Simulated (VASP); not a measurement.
Bi: single point with PBEsol

The system is Bi.

```
Bi
1.0
    -1.95800    1.95800    1.95800
     1.95800   -1.95800    1.95800
     1.95800    1.95800   -1.95800
Bi
1
Direct
  0.00000 0.00000 0.00000
```

This isn't the form of Bi at room conditions, which is rhombohedral.

```yaml
Program: VASP 6.6.1
Task: single point
Functional: PBEsol
Potentials_or_basis: VASP PAW PBE potentials, release 64 (Bi_d)
Cutoff: 500 eV
k_mesh: 16 × 16 × 16
Occupations: gaussian, width 0.3 eV
Spin: no spin polarisation
```

```
Pressure               : -0.1 GPa
Band gap on the k mesh : zero (an odd number of electrons rules out a gap without spin polarisation)
```

Levels at points of the mesh, in eV from the Fermi level:
| k point | band 5 | band 6 | band 7 | band 8 | band 9 | band 10 |
| --- | --- | --- | --- | --- | --- | --- |
| (0.00, 0.00, 0.00) | -22.82 | -13.78 | 5.39 | 5.39 | 5.39 | 9.58 |
| (0.50, 0.00, 0.00) | -22.73 | -10.52 | -5.28 | 1.65 | 3.56 | 6.09 |
| (0.50, 0.50, 0.50) | -22.75 | -8.25 | -1.88 | -1.88 | -1.88 | 3.49 |

It took 45 s on 1 thread of Intel Xeon 8481C, with other jobs on the host, peak memory 0.19 GiB.

Caveat: so wide a smearing shifts energies and pressures; the PAW data sets were made with another functional, which shifts forces and pressure a little; spin-orbit coupling is left out, which moves the levels of the heavy elements.
